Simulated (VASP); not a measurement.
Sc3B2N:

```xyz
6
Lattice="5.4005 0.0000 0.0000 -2.7002 4.6770 0.0000 0.0000 0.0000 3.1639" Properties=species:S:1:pos:R:3 pbc="T T T"
Sc   -1.3501    2.3385    0.0000
Sc    1.3501    2.3385    0.0000
Sc    2.7002    0.0000    0.0000
B     2.7002    1.5590    1.5820
B     0.0000    3.1180    1.5820
N     0.0000    0.0000    1.5820
```

The cell was generated, and may not be a known phase.

```yaml
Program: VASP 6.6.1
Task: relaxation of cell and atoms
Functional: PBE
Potentials_or_basis: VASP PAW PBE potentials, release 64 (Sc_sv, B, N)
Cutoff: 600 eV
k_mesh: 3 × 3 × 4
Occupations: gaussian, width 0.15 eV
Spin: no spin polarisation
```

At the start: pressure 28.7 GPa; volume 13.32 Å³/atom.

Q: How do energy, volume and symmetry change on relaxing?

A: Over 5 steps the energy falls by 359.2 meV/atom and the volume is 17.30 Å³/atom (+29.9 %); space group P6/mmm (No. 191, to 0.1 Å) before and after.

The path:
```
step  energy change (eV)  largest force (eV/Å)  pressure (GPa)  volume (Å³)
   1              0.0000                0.0000           28.71        79.91
   2             -1.7392                0.0000           -5.50       110.74
   3             -1.8449                0.0000           -0.82       103.36
   4             -2.1028                0.0000           -0.39       103.73
   5             -2.1553                0.0000            0.00       103.83
```

Final structure:
```
CELL_PARAMETERS angstrom
6.16226 0.00000 0.00000
-3.08113 5.33668 0.00000
0.00000 0.00000 3.15715
ATOMIC_POSITIONS crystal
Sc 0.00000 0.50000 0.00000
Sc 0.50000 0.50000 0.00000
Sc 0.50000 0.00000 0.00000
B 0.66667 0.33333 0.50000
B 0.33333 0.66667 0.50000
N 0.00000 0.00000 0.50000
```

Caveat: the k points lie up to 0.50 Å⁻¹ apart in the final cell, too coarse for converged energies and pressures of a metal; the volume moved by over 15 % at a fixed basis, so the end points are rough.

Timing: the PBE cell relaxation behind this (6 atoms in its input) took 4.2 min of wall time on one MPI rank of Intel Xeon 8481C. The command was `mpirun -np 1 vasp_std > vasp.out`. The host was shared, so the time is rough.
